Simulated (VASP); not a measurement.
# Al3Ru2 (R-3m) in VASP: relaxation of cell and atoms with PBE

Aim: the relaxation of cell and atoms of Al3Ru2 with PBE.

All numbers are computed with VASP 6.6.1; they aren't measurements. Logs are shortened: lines on timing, memory, paths and dates and some standing lists are left out, and cuts for length are marked.

**1. The cell of the first run**

Symmetry: R-3m, No. 166, trigonal system. The conventional cell has a = 3.239 Å, b = 3.239 Å, c = 22.522 Å, α = 90.00°, β = 90.00°, γ = 120.00°. Al (site symmetry -3m) has 6 Ru at 2.40 Å and 12 Al at 3.24 to 3.36 Å within 3.4 Å. Within 3.0 Å of Al (site symmetry 3m) lie 3 Ru at 2.27 Å and 3 Al at 2.69 Å. Within 3.0 Å of Ru (site symmetry 3m) lie 6 Al at 2.27 to 2.40 Å.

**2. Relaxation of cell and atoms, PBE**

The input, INCAR:

```
SYSTEM = Al3Ru2
  PREC = Accurate
  ENCUT = 600
  EDIFF = 1E-6
  ISMEAR = 0
  SIGMA = 0.1
  LREAL = .FALSE.
  LASPH = .TRUE.
  NELM = 60
  ALGO = Normal
  ISIF = 3
  LWAVE = .FALSE.
  LCHARG = .FALSE.
  GGA = PE
  IBRION = 2
  NSW = 90
  EDIFFG = -0.04
```

The input, KPOINTS:

```
Automatic mesh
0
G
  6 6 6
  0 0 0
```

The input, POSCAR:

```
Al3Ru2
1.0
    1.6195531491      0.9350494466      7.5074503737
   -1.6195531491      0.9350494466      7.5074503737
    0.0000000000     -1.8700988932      7.5074503737
Al Ru
3 2
Direct
    0.0000000000      0.0000000000      0.0000000000
    0.2095000000      0.2095000000      0.2095000000
    0.7905000000      0.7905000000      0.7905000000
    0.4000000000      0.4000000000      0.4000000000
    0.6000000000      0.6000000000      0.6000000000
```

Potentials or basis: VASP PAW PBE potentials, release 64 (Al, Ru_pv).

Started as:

```console
$ cat potpaw_PBE.64/Al/POTCAR potpaw_PBE.64/Ru_pv/POTCAR > POTCAR
$ mpirun -np 1 vasp_std > vasp.out
```

OUTCAR:

```text
SYSTEM = Al3Ru2
   PREC = Accurate
   ENCUT = 600
   EDIFF = 1E-6
   ISMEAR = 0
   LREAL = .FALSE.
   LASPH = .TRUE.
   NELM = 60
   ISIF = 3
   GGA = PE
   IBRION = 2
   NSW = 90
   EDIFFG = -0.04

 ion  position               nearest neighbor table
   1  0.000  0.000  0.000-   5 2.40   5 2.40   4 2.40   4 2.40   5 2.40   4 2.40   2 3.36   3 3.36
                             2 3.36   3 3.36   2 3.36   3 3.36
   2  0.209  0.209  0.209-   5 2.27   5 2.27   5 2.27   3 2.69   3 2.69   3 2.69   1 3.36   1 3.36
                             1 3.36
   3  0.791  0.791  0.791-   4 2.27   4 2.27   4 2.27   2 2.69   2 2.69   2 2.69   1 3.36   1 3.36
                             1 3.36
   4  0.400  0.400  0.400-   3 2.27   3 2.27   3 2.27   1 2.40   1 2.40   1 2.40
   5  0.600  0.600  0.600-   2 2.27   2 2.27   2 2.27   1 2.40   1 2.40   1 2.40

  LATTYP: Found a trigonal (rhomboedric) cell.
 ALAT       =     7.7368650618
 COS(alpha) =     0.9123624232

  Lattice vectors:

 A1 = (   1.6195531491,   0.9350494466,   7.5074503737)
 A2 = (  -1.6195531491,   0.9350494466,   7.5074503737)
 A3 = (   0.0000000000,  -1.8700988932,   7.5074503737)

Analysis of symmetry for initial positions (statically):
=====================================================================
 Subroutine PRICEL returns:
 Original cell was already a primitive cell.

 Routine SETGRP: Setting up the symmetry group for a
 trigonal (rhombohedral) supercell.

 Subroutine GETGRP returns: Found 12 space group operations
 (whereof 12 operations were pure point group operations)
 out of a pool of 12 trial point group operations.

The static configuration has the point symmetry D_3d.

Analysis of symmetry for dynamics (positions and initial velocities):
=====================================================================
 Subroutine PRICEL returns:
 Original cell was already a primitive cell.

 Routine SETGRP: Setting up the symmetry group for a
 trigonal (rhombohedral) supercell.

 Subroutine GETGRP returns: Found 12 space group operations
 (whereof 12 operations were pure point group operations)
 out of a pool of 12 trial point group operations.

The dynamic configuration has the point symmetry D_3d.

 Subroutine INISYM returns: Found 12 space group operations
 (whereof 12 operations are pure point group operations),
 and found     1 'primitive' translations

----------------------------------------------------------------------------------------

                                     Primitive cell

  volume of cell :      68.2140

  direct lattice vectors                    reciprocal lattice vectors
[... 111 lines left out ...]
   IMIX   =      4    mixing-type and parameters
     AMIX     =   0.40;   BMIX     =  1.00
     AMIX_MAG =   1.60;   BMIX_MAG =  1.00
  volume/ion in A,a.u.               =      13.64        92.07
  Fermi-wavevector in a.u.,A,eV,Ry     =   1.335112  2.522995 24.252698  1.782523
  Thomas-Fermi vector in A             =   2.463841
   LORBIT       =      0    0 simple, 1 ext, 2 COOP (PROOUT), +10 PAW based schemes
   GGA     = PE    functional components
   LHFCALC =     F    Hartree Fock is set to
   AEXX    =    0.0000 exact exchange contribution
   IVDW    =     0    specifies the selected vdW correction
   LEPSILON=     F    determine dielectric tensor
   LRPA    =     F    only Hartree local field effects (RPA)
 conjugate gradient relaxation of ions
 non-spin polarized calculation
 Gauss-broadening in eV      SIGMA  =   0.10
  energy-cutoff  :      600.00
  volume of cell :       68.21
 maximum number of plane-waves:      2316
 NGX is ok and might be reduce to    64
   NGX = 31   NGY = 31   NGZ = 31

--------------------------------------- Ionic step        1  -------------------------------------------

 number of electron      37.0000003 magnetization

 Free energy of the ion-electron system (eV)
  ---------------------------------------------------
  ext. energy  EPLUGINS =         0.00000000
  ---------------------------------------------------
  free energy    TOTEN  =       -27.45085369 eV

  energy without entropy =      -27.43907793  energy(sigma->0) =      -27.44496581

------------------------ aborting loop because EDIFF is reached ----------------------------------------

  FORCE on cell =-STRESS in cart. coord.  units (eV):
  Direction    XX          YY          ZZ          XY          YZ          ZX
  --------------------------------------------------------------------------------------
  -------------------------------------------------------------------------------------
  Total       11.8191202     11.8191202     20.6727561      0.0000000     -0.0000000      0.0000000
  in kB      277.6017693    277.6017693    485.5516782      0.0000000     -0.0000000      0.0000000
  external PRESSURE =     346.9184056 kB  Pullay stress =       0.0000000 kB
[... 98 lines left out ...]
  FREE ENERGIE OF THE ION-ELECTRON SYSTEM (eV)
  ---------------------------------------------------
  free  energy   TOTEN  =       -29.0676187799 eV

  energy  without entropy=      -29.0463656378  energy(sigma->0) =      -29.05699221

 E-fermi :  10.7357     XC(G=0): -12.1272

 val. band max:       10.6396340268   @ k =  -0.1667   0.1667   0.0000
 cond. band min:      10.7411327463   @ k =   0.5000   0.5000   0.5000
 fundamental gap:      0.1014987195
 Fermi energy:        10.7357155036

 k-point     1 :       0.0000    0.0000    0.0000
  band No.  band energies     occupation
      1     -31.5054      2.00000
      2     -31.4996      2.00000
      3     -31.4477      2.00000
      4     -31.4477      2.00000
      5     -31.4475      2.00000
      6     -31.4475      2.00000
[... 589 lines left out ...]
     21      12.8664      0.00000
     22      13.8514      0.00000

 [... further k-points ...]

[... ionic steps 4 to 14 ...]

--------------------------------------- Ionic step       15  -------------------------------------------

 number of electron      37.0000000 magnetization

------------------------ aborting loop because EDIFF is reached ----------------------------------------
[... 73 lines left out ...]
--------------------------------------- Ionic step       17  -------------------------------------------

 number of electron      36.9999993 magnetization

 Free energy of the ion-electron system (eV)
  ---------------------------------------------------
  ext. energy  EPLUGINS =         0.00000000
  ---------------------------------------------------
  free energy    TOTEN  =       -31.22551930 eV

  energy without entropy =      -31.20714382  energy(sigma->0) =      -31.21633156

 E-fermi :   9.7394     XC(G=0): -11.8177

 val. band max:        9.7196629344   @ k =  -0.3333   0.5000   0.1667
 cond. band min:       9.7513502079   @ k =  -0.1667   0.1667   0.0000
 fundamental gap:      0.0316872735
 Fermi energy:         9.7393645854

 k-point     1 :       0.0000    0.0000    0.0000
  band No.  band energies     occupation
      1     -32.4109      2.00000
      2     -32.4109      2.00000
      3     -32.4107      2.00000
      4     -32.4107      2.00000
      5     -32.3004      2.00000
      6     -32.2959      2.00000
[... 623 lines left out ...]
  FREE ENERGIE OF THE ION-ELECTRON SYSTEM (eV)
  ---------------------------------------------------
  free  energy   TOTEN  =       -31.2255193041 eV

  energy  without entropy=      -31.2071438172  energy(sigma->0) =      -31.21633156

 reached required accuracy - stopping structural energy minimisation
```

OSZICAR:

```text
N       E                     dE             d eps       ncg     rms          rms(c)
DAV:   1     0.339788229890E+03    0.33979E+03   -0.22044E+04  1480   0.178E+03
[... 189 lines left out ...]
DAV:   2    -0.312319758874E+02    0.29671E-02   -0.11947E-01  1534   0.280E+00    0.495E-01
DAV:   3    -0.312260425010E+02    0.59334E-02   -0.31249E-02  1576   0.110E+00    0.163E-01
DAV:   4    -0.312255123162E+02    0.53018E-03   -0.20590E-03  1534   0.364E-01    0.678E-02
DAV:   5    -0.312255149301E+02   -0.26139E-05   -0.26320E-04  1818   0.105E-01    0.529E-02
DAV:   6    -0.312255175927E+02   -0.26625E-05   -0.49892E-05  1548   0.518E-02    0.135E-02
DAV:   7    -0.312255194772E+02   -0.18845E-05   -0.78566E-06  1594   0.185E-02    0.349E-03
DAV:   8    -0.312255193041E+02    0.17306E-06   -0.52123E-07   704   0.511E-03
  17 F= -.31225519E+02 E0= -.31216332E+02  d E =-.211679E-02
```

Wall time 37 min (1 thread of Intel Xeon Platinum 8488C (Sapphire Rapids), shared host); peak memory 0.66 GiB.

Results:

| Property | Result |
| --- | --- |
| Free energy | -31.2255 eV |
| Relaxed volume | 14.58 Å³/atom |
| Relaxed cell | a = 10.362 Å, b = 10.362 Å, c = 10.362 Å, α = 15.91°, β = 15.91°, γ = 15.91° |
| Space group after relaxing (to 0.1 Å) | R-3m (No. 166) |
| Energy gained by relaxing | 754.9 meV/atom |
| Ionic steps | 17 |
| Pressure after relaxing | 0.0 GPa |
| Largest force after relaxing | 0.008 eV/Å |
| Band gap on the k mesh | zero (an odd number of electrons rules out a gap without spin polarisation) |

Forces on the atoms (eV/Å):
```
Al   0.000  0.000  0.000
Al   0.000  0.000 -0.008
Al   0.000  0.000  0.008
Ru   0.000  0.000  0.002
Ru   0.000  0.000 -0.002
```

The path:
| step | energy change (eV) | largest force (eV/Å) | pressure (GPa) | volume (Å³) |
| --- | --- | --- | --- | --- |
| 1 | 0.0000 | 2.6658 | 34.69 | 68.21 |
| 2 | -0.1958 | 1.2653 | -18.92 | 101.55 |
| 3 | -1.6168 | 0.3671 | -3.61 | 82.90 |
| 4 | -1.6196 | 0.3894 | -2.78 | 82.38 |
| 5 | -2.1975 | 0.2206 | -4.57 | 81.84 |
| 6 | -3.0661 | 0.5835 | -6.65 | 79.94 |
| 7 | -3.1560 | 1.4975 | 2.43 | 73.10 |
| 8 | -3.4474 | 1.5528 | -5.91 | 77.25 |
| 9 | -3.4149 | 0.7507 | 14.09 | 68.26 |
| 10 | -3.6431 | 1.0867 | 2.22 | 72.62 |
| 11 | -3.7350 | 0.2772 | -1.74 | 74.05 |
| 12 | -3.7350 | 0.2765 | -1.68 | 74.06 |
| 13 | -3.7578 | 0.4150 | 1.97 | 72.41 |
| 14 | -3.7591 | 0.3915 | 1.24 | 72.71 |
| 15 | -3.7719 | 0.0848 | -0.56 | 73.26 |
| 16 | -3.7725 | 0.1016 | -0.24 | 73.16 |
| 17 | -3.7747 | 0.0082 | 0.04 | 72.91 |

Final structure:
```
CELL_PARAMETERS angstrom
1.43447 0.82819 10.22870
-1.43447 0.82819 10.22870
0.00000 -1.65638 10.22870
ATOMIC_POSITIONS crystal
Al 0.00000 0.00000 0.00000
Al 0.20371 0.20371 0.20371
Al 0.79629 0.79629 0.79629
Ru 0.39887 0.39887 0.39887
Ru 0.60113 0.60113 0.60113
```

Caveat: the k points lie up to 0.42 Å⁻¹ apart in the final cell, too coarse for converged energies and pressures of a metal; a cell axis changed by over 15 % at a fixed basis, so the end point is rough.

The gap in the log of VASP goes by the Fermi energy; the results here count the filled bands.